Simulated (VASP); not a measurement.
# Rh (Im-3m) in VASP: a series of runs

Rh is run at these levels: PBEsol, PBE; tasks: single point.

Everything below comes from runs of VASP 6.6.1. Logs are shortened: lines on timing, memory, paths and dates and some standing lists are left out, and cuts for length are marked.

**1. The cell of the first run**

Symmetry: Im-3m, No. 229, cubic system. The conventional cell has a = 3.111 Å, b = 3.111 Å, c = 3.111 Å, α = 90.00°, β = 90.00°, γ = 90.00°. Rh (site symmetry m-3m) has 14 Rh at 2.69 to 3.11 Å within 3.6 Å.

This isn't the form of Rh at room conditions, which is fcc.

**2. Single point, PBEsol (15.05 Å³/atom)**

The input, INCAR:

```
SYSTEM = Rh
  PREC = Accurate
  ENCUT = 500
  EDIFF = 1E-6
  ISMEAR = -1
  SIGMA = 0.05
  LREAL = .FALSE.
  LASPH = .TRUE.
  NELM = 120
  ALGO = Normal
  ISIF = 2
  LWAVE = .FALSE.
  LCHARG = .TRUE.
  GGA = PS
  LELF = .TRUE.
  LVHAR = .TRUE.
  NBANDS = 14
  GGA_COMPAT = .FALSE.
```

The input, KPOINTS:

```
regular mesh
0
G
  16 16 16
  0 0 0
```

The input, POSCAR:

```
Rh
1.0
   -1.5554302917      1.5554302917      1.5554302917
    1.5554302917     -1.5554302917      1.5554302917
    1.5554302917      1.5554302917     -1.5554302917
Rh
1
Direct
    0.0000000000      0.0000000000      0.0000000000
```

Potentials or basis: VASP PAW PBE potentials, release 64 (Rh_pv).

Launch:

```bash
> cat potpaw_PBE.64/Rh_pv/POTCAR > POTCAR
> mpirun -np 1 vasp_std > vasp.out
```

OUTCAR:

```text
SYSTEM = Rh
   PREC = Accurate
   ENCUT = 500
   EDIFF = 1E-6
   ISMEAR = -1
   LREAL = .FALSE.
   LASPH = .TRUE.
   NELM = 120
   ISIF = 2
   GGA = PS

 ion  position               nearest neighbor table
   1  0.000  0.000  0.000-

  LATTYP: Found a body centered cubic cell.
 ALAT       =     3.1108605834

  Lattice vectors:

 A1 = (  -1.5554302917,   1.5554302917,   1.5554302917)
 A2 = (   1.5554302917,  -1.5554302917,   1.5554302917)
 A3 = (   1.5554302917,   1.5554302917,  -1.5554302917)

Analysis of symmetry for initial positions (statically):
=====================================================================
 Subroutine PRICEL returns:
 Original cell was already a primitive cell.

 Routine SETGRP: Setting up the symmetry group for a
 body centered cubic supercell.

 Subroutine GETGRP returns: Found 48 space group operations
 (whereof 48 operations were pure point group operations)
 out of a pool of 48 trial point group operations.

The static configuration has the point symmetry O_h .

Analysis of symmetry for dynamics (positions and initial velocities):
=====================================================================
 Subroutine PRICEL returns:
 Original cell was already a primitive cell.

 Routine SETGRP: Setting up the symmetry group for a
 body centered cubic supercell.

 Subroutine GETGRP returns: Found 48 space group operations
 (whereof 48 operations were pure point group operations)
 out of a pool of 48 trial point group operations.

The dynamic configuration has the point symmetry O_h .

 Subroutine INISYM returns: Found 48 space group operations
 (whereof 48 operations are pure point group operations),
 and found     1 'primitive' translations

----------------------------------------------------------------------------------------

                                     Primitive cell

  volume of cell :      15.0526

  direct lattice vectors                    reciprocal lattice vectors
    -1.555430292  1.555430292  1.555430292     0.000000000  0.321454457  0.321454457
     1.555430292 -1.555430292  1.555430292     0.321454457  0.000000000  0.321454457
     1.555430292  1.555430292 -1.555430292     0.321454457  0.321454457  0.000000000

  length of vectors
     2.694084293  2.694084293  2.694084293     0.454605253  0.454605253  0.454605253
[... 83 lines left out ...]
   IBRION =     -1    ionic relax: 0-MD 1-quasi-New 2-CG
   NFREE  =      0    steps in history (QN), initial steepest desc. (CG)
   ISIF   =      2    stress and relaxation
   ISYM   =      2    0-nonsym 1-usesym 2-fastsym
   POTIM  = 0.5000    time-step for ionic-motion
   TEBEG  =    0.0;   TEEND  =   0.0 temperature during run
   PSTRESS=    0.0 pullay stress
   NELECT =      15.0000    total number of electrons
   NUPDOWN=      -1.0000    fix difference up-down
   EMIN   =  10.00;   EMAX   =-10.00  energy-range for DOS
   EFERMI =   0.00;   METHOD = LEGACY
   ISMEAR =    -1;   SIGMA  =   0.05  broadening in eV -4-tet -1-fermi 0-gaus
   EFERMI_NEDOS =   21; number of points for ismear=-14 and -15
   IALGO  =     38    algorithm
   IMIX   =      4    mixing-type and parameters
     AMIX     =   0.40;   BMIX     =  1.00
     AMIX_MAG =   1.60;   BMIX_MAG =  1.00
  volume/ion in A,a.u.               =      15.05       101.58
  Fermi-wavevector in a.u.,A,eV,Ry     =   1.635189  3.090060 36.379856  2.673844
  Thomas-Fermi vector in A             =   2.726703
   LORBIT       =      0    0 simple, 1 ext, 2 COOP (PROOUT), +10 PAW based schemes
   GGA     = PS    functional components
   LHFCALC =     F    Hartree Fock is set to
   AEXX    =    0.0000 exact exchange contribution
   IVDW    =     0    specifies the selected vdW correction
   LEPSILON=     F    determine dielectric tensor
   LRPA    =     F    only Hartree local field effects (RPA)
 non-spin polarized calculation
  energy-cutoff  :      500.00
  volume of cell :       15.05
 maximum number of plane-waves:       394
   NGX =  9   NGY =  9   NGZ =  9

 number of electron      15.0000007 magnetization

 Free energy of the ion-electron system (eV)
  ---------------------------------------------------
  ext. energy  EPLUGINS =         0.00000000
  ---------------------------------------------------
  free energy    TOTEN  =        -7.68894355 eV

  energy without entropy =       -7.66396311  energy(sigma->0) =       -7.67645333

 E-fermi :  10.0103     XC(G=0): -13.6265

 val. band max:       10.0055005416   @ k =  -0.4375   0.5000   0.3750
 cond. band min:      10.0156403258   @ k =   0.3750   0.1250   0.0625
 fundamental gap:      0.0101397842
 Fermi energy:        10.0103003300

 k-point     1 :       0.0000    0.0000    0.0000
  band No.  band energies     occupation
      1     -35.8669      2.00000
      2     -35.8669      2.00000
      3     -35.8669      2.00000
      4       2.7797      2.00000
      5       7.4116      2.00000
      6       7.4116      2.00000
      7       7.4116      2.00000
      8       9.6340      1.99892
      9       9.6340      1.99892
     10      28.3123      0.00000
     11      28.3123      0.00000
     12      28.3123      0.00000
     13      31.0731      0.00000
     14      37.4719      0.00000
[... 377 lines left out ...]
      1     -36.2969      2.00000
      2     -36.0470      2.00000
      3     -35.9128      2.00000
      4       5.5800      2.00000
      5       6.4985      2.00000
      6       7.4248      2.00000
      7       9.2403      2.00000
      8      10.0344      0.76317
      9      12.1395      0.00000
     10      22.4004      0.00000
     11      23.9403      0.00000
     12      27.9093      0.00000
     13      31.0778      0.00000
     14      31.8556      0.00000

 [... further k-points ...]

------------------------ aborting loop because EDIFF is reached ----------------------------------------

  FORCE on cell =-STRESS in cart. coord.  units (eV):
  Direction    XX          YY          ZZ          XY          YZ          ZX
  --------------------------------------------------------------------------------------
  -------------------------------------------------------------------------------------
  Total       -1.6478286     -1.6478286     -1.6478286     -0.0000000      0.0000000     -0.0000000
  in kB     -175.3924808   -175.3924808   -175.3924808     -0.0000000      0.0000000     -0.0000000
  external PRESSURE =    -175.3924808 kB  Pullay stress =       0.0000000 kB

 VOLUME and BASIS-vectors are now :
 -----------------------------------------------------------------------------
  energy-cutoff  :      500.00
  volume of cell :       15.05
      direct lattice vectors                 reciprocal lattice vectors
    -1.555430292  1.555430292  1.555430292     0.000000000  0.321454457  0.321454457
     1.555430292 -1.555430292  1.555430292     0.321454457  0.000000000  0.321454457
     1.555430292  1.555430292 -1.555430292     0.321454457  0.321454457  0.000000000

 POSITION                                       TOTAL-FORCE (eV/Angst)
 -----------------------------------------------------------------------------------
      0.00000      0.00000      0.00000         0.000000     -0.000000      0.000000
 -----------------------------------------------------------------------------------
    total drift:                                0.000000     -0.000000      0.000000

  FREE ENERGIE OF THE ION-ELECTRON SYSTEM (eV)
  ---------------------------------------------------
  free  energy   TOTEN  =        -7.6889435460 eV

  energy  without entropy=       -7.6639631123  energy(sigma->0) =       -7.67645333
```

Wall time 28 s (1 thread of Intel Xeon (Emerald Rapids), shared host); peak memory 0.14 GiB.

Results:

```yaml
Free_energy: -7.6889 eV
Pressure: -17.5 GPa
Band_gap_on_the_k_mesh: zero (an odd number of electrons rules out a gap without spin polarisation)
```

Caveat: the cell stands under tension; the PAW data sets were made with another functional, which shifts forces and pressure a little.

**3. Single point, PBE**

This run uses another cell than the first one, of 14.47 Å³/atom.

The input, INCAR:

```
PREC = Accurate
ENCUT = 500
EDIFF = 1E-6
ISMEAR = -1
SIGMA = 0.05
LREAL = False
LASPH = True
NELM = 120
ALGO = Normal
ISIF = 2
LWAVE = False
LCHARG = False
GGA = PE
NBANDS = 14
GGA_COMPAT = False
```

The input, KPOINTS:

```
regular mesh
0
Gamma
  16 16 16
```

The input, POSCAR:

```
Rh
1.0
   -1.5352276118      1.5352276118      1.5352276118
    1.5352276118     -1.5352276118      1.5352276118
    1.5352276118      1.5352276118     -1.5352276118
Rh
1
Direct
    0.0000000000      0.0000000000      0.0000000000
```

Potentials or basis: VASP PAW PBE potentials, release 64 (Rh_pv).

Launch:

```bash
> cat potpaw_PBE.64/Rh_pv/POTCAR > POTCAR
> mpirun -np 1 vasp_std > vasp.out
```

Wall time 18 s (1 thread of Intel Xeon 8481C, shared host); peak memory 0.14 GiB.

Results (log left out):

* Free energy: -6.9134 eV
* Pressure: 0.1 GPa
* Band gap on the k mesh: zero (an odd number of electrons rules out a gap without spin polarisation)

Levels at points of the mesh, in eV from the Fermi level:
```csv
k point,band 5,band 6,band 7,band 8,band 9,band 10
"(0.00, 0.00, 0.00)",-2.73,-2.73,-2.73,-0.41,-0.41,18.45
"(0.50, 0.00, 0.00)",-4.17,-0.47,-0.09,1.37,1.53,9.02
"(0.50, 0.50, 0.50)",-5.50,1.05,1.05,1.05,9.34,9.34
```
